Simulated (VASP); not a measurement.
**RaH2: single point with PBE**

The system is RaH2.

```
CELL_PARAMETERS angstrom
-2.46224 2.46224 3.02075
2.46224 -2.46224 3.02075
2.46224 2.46224 -3.02075
ATOMIC_POSITIONS crystal
Ra 0.00000 0.00000 0.00000
H 0.75000 0.25000 0.50000
H 0.25000 0.75000 0.50000
```

```yaml
Program: VASP 6.6.1
Task: single point
Functional: PBE
Potentials_or_basis: VASP PAW PBE potentials, release 64 (Ra_sv, H)
Cutoff: 520 eV
k_mesh: 6 × 6 × 6
Occupations: gaussian, width 0.05 eV
Spin: no spin polarisation
Dipole_correction: no
Further_INCAR_settings: ALGO = Normal; EDIFF = 1e-07; NBANDS = 13
```

```yaml
Pressure: -1.3 GPa
Band_gap_on_the_k_mesh: 1.39 eV (least direct gap 1.83 eV)
```

Stress tensor (GPa, compression positive):
```
-2.58  0.00  0.00
 0.00 -2.58  0.00
 0.00  0.00  1.31
```

Levels at points of the mesh, in eV from the valence-band top:
```
           k point  band 2  band 3  band 4  band 5  band 6  band 7  band 8  band 9  band 10  band 11
(0.00, 0.00, 0.00)  -10.29  -10.21  -10.21   -3.35    0.00    3.70    3.70    4.38     5.25     5.69
(0.50, 0.00, 0.00)  -10.83  -10.33  -10.28   -2.12   -0.44    3.43    4.38    4.93     6.26     7.33
(0.50, 0.50, 0.00)  -10.81  -10.49  -10.30   -1.34   -0.66    1.39    6.31    6.57     6.85     7.14
(0.50, 0.50, 0.50)  -10.83  -10.47  -10.47   -1.95   -0.16    1.68    6.27    6.27     7.33     7.33
```

It took 38 s on 1 thread of Intel(R) Xeon(R) 6975P-C (Granite Rapids), on a shared host, peak memory 0.22 GiB.

Caveat: spin-orbit coupling is left out, which moves the levels of the heavy elements. A k mesh can miss the band edges.
